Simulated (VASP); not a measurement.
Crystal: RbTaS2.

```xyz
4
Lattice="4.9500 0.0000 0.0000 0.0000 4.9500 0.0000 0.0000 0.0000 4.9040" Properties=species:S:1:pos:R:3 pbc="T T T"
Rb    2.4750    2.4750    2.4520
Ta    0.0000    0.0000    0.0000
S     2.4750    0.0000    0.0000
S     0.0000    2.4750    0.0000
```

- Program: VASP 6.6.1
- Task: relaxation of cell and atoms
- Functional: PBE
- Potentials or basis: VASP PAW PBE potentials, release 64 (Rb_sv, Ta_pv, S)
- Cutoff: 600 eV
- k mesh: 4 × 4 × 4
- Occupations: gaussian, width 0.1 eV
- Spin: collinear spin
- Starting moments: [0.0, 1.0, 0.0, 0.0] μB

At the start: pressure -4.6 GPa; volume 30.04 Å³/atom.

How do energy, volume and symmetry change on relaxing?

Over 10 steps the energy falls by 44.3 meV/atom and the volume is 26.28 Å³/atom (-12.5 %); space group P4/mmm (No. 123, to 0.1 Å) before and after; moment 0.77 μB per cell.

The path:
| step | energy change (eV) | largest force (eV/Å) | pressure (GPa) | volume (Å³) |
| --- | --- | --- | --- | --- |
| 1 | 0.0000 | 0.0000 | -4.59 | 120.16 |
| 2 | -0.0276 | 0.0000 | 4.84 | 105.76 |
| 3 | -0.1475 | 0.0000 | -0.31 | 112.20 |
| 4 | -0.1475 | 0.0000 | -0.20 | 112.04 |
| 5 | -0.1536 | 0.0000 | -0.17 | 111.21 |
| 6 | -0.1679 | 0.0000 | -0.05 | 108.69 |
| 7 | -0.1763 | 0.0000 | 0.36 | 103.61 |
| 8 | -0.1771 | 0.0000 | 0.23 | 104.84 |
| 9 | -0.1737 | 0.0000 | -0.84 | 106.04 |
| 10 | -0.1774 | 0.0000 | -0.02 | 105.11 |

Final structure:
```
Rb Ta S
1.0
     4.82864    0.00000    0.00000
     0.00000    4.82864    0.00000
     0.00000    0.00000    4.50798
Rb Ta S
1 1 2
Direct
  0.50000 0.50000 0.50000
  0.00000 0.00000 0.00000
  0.50000 0.00000 0.00000
  0.00000 0.50000 0.00000
```

Caveat: a moment this small can come from the mesh or the smearing.

Time and hardware: the PBE cell relaxation behind this (4 atoms in its input) took 5.7 min of wall time on one MPI rank of Intel Xeon 6975P-C (Granite Rapids). The command was `mpirun -np 1 vasp_std > vasp.out`. The host was shared with other jobs.
